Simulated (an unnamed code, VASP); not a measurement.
**One calculation of Ag3O4, two programs**

```xyz
7
Lattice="4.4753 0.0000 0.0000 0.0000 4.4753 0.0000 0.0000 0.0000 4.4753" Properties=species:S:1:pos:R:3 pbc="T T T"
Ag    2.2377    2.2377    0.0000
Ag    0.0000    2.2377    2.2377
Ag    2.2377    0.0000    2.2377
O     2.2377    2.2377    2.2377
O     2.2377    0.0000    0.0000
O     0.0000    2.2377    0.0000
O     0.0000    0.0000    2.2377
```

Change from the starting cell: species swapped into the W3N4 type (Pm-3m, No. 221).

Alike in both runs: task relaxation of cell and atoms; functional PBE; k mesh 8 × 8 × 8; occupations gaussian, width 0.1 eV; no spin polarisation.

|  | VASP | unnamed code |
| --- | --- | --- |
| version | VASP 6.6.1 | unnamed code |
| potentials or method | VASP PAW PBE potentials, release 64 (Ag, O), cutoff 600 eV | scalar-relativistic, plane waves, PAW |
| valence electrons in the cell | 57 | 81 |

The unnamed code gave:

```
gap on the k mesh at the Fermi level, each at its own relaxed structure (eV) : none
relaxed volume (Å³/atom)                                                     : 12.77
relaxed cell length with the largest relative difference (Å)                 : 4.471
```

Problem. Estimate VASP's values.

Solution. gap on the k mesh at the Fermi level, each at its own relaxed structure (eV): none; relaxed volume (Å³/atom): 12.74; relaxed cell length with the largest relative difference (Å): 4.468.

A gap of «none» marks a metal or a gap that the smearing closes. VASP's potentials hold 57 valence electrons a cell and the unnamed code's 81, so a difference there can come from the potentials and not from the codes.

Run times:

|  | VASP | unnamed code |
| --- | --- | --- |
| wall time | not given | 34 s |
| run on | 1 core | 1 thread |
| processor | Intel Xeon 6975P-C (Granite Rapids) | Arm Neoverse V2 |
| launch command | `mpirun -np 1 vasp_std > vasp.out` | `dft run input.yaml --threads 1 --pin off --max-ram 2048MiB --backend cpu --events-out ev --progress --plain --runs-dir out` |

Each time is that of a single run on a shared host, so it is rough. The unnamed code's time covers its whole relaxation, of 5 steps. The unnamed code was a development build.
